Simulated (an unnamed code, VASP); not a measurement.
## Sr2Sc: VASP beside the unnamed code

```xyz
6
Lattice="0.0000 5.0328 5.0328 5.0328 0.0000 5.0328 5.0328 5.0328 0.0000" Properties=species:S:1:pos:R:3 pbc="T T T"
Sr    1.2582    1.2582    1.2582
Sr    1.2582    3.7746    3.7746
Sr    3.7746    3.7746    1.2582
Sr    3.7746    1.2582    3.7746
Sc    5.0328    5.0328    5.0328
Sc    7.5493    7.5493    7.5493
```

Alike in both runs: functional PBE; k mesh 8 × 8 × 8; occupations gaussian, width 0.1 eV; no spin polarisation.

The unnamed code relaxed the structure, and its values are those at the end. VASP's run is a single point on that final structure, the one shown.

|  | VASP | unnamed code |
| --- | --- | --- |
| version | VASP 6.6.1 | unnamed code |
| potentials or method | VASP PAW PBE potentials, release 64 (Sr_sv, Sc_sv) | scalar-relativistic, plane waves, PAW |
| plane-wave cutoff (eV) | 500 | 420 |
| valence electrons in the cell | 62 | 62 |

|  | VASP | unnamed code | unnamed code less VASP |
| --- | --- | --- | --- |
| gap on the k mesh at the Fermi level (eV) | none | none | - |
| pressure (GPa) | 0.0 | 0.0 | -0.01 |

A gap of «none» marks a metal or a gap that the smearing closes.

Run times:

|  | VASP | unnamed code |
| --- | --- | --- |
| wall time | not given | 67 s |
| run on | 4 cores (one MPI rank each) | 1 thread |
| processor | Intel Xeon Platinum 8375C (Ice Lake) | Arm Neoverse V1 |
| launch command | `mpirun -np 4 vasp_std > vasp.out` | `dft run input.yaml --threads 1 --pin off --max-ram 2560MiB --backend cpu --events-out ev --progress --plain --runs-dir out` |

Each run was timed once on a host shared with other jobs, which can slow it. The unnamed code's time covers its whole relaxation, of 3 steps. The unnamed code was a development build.
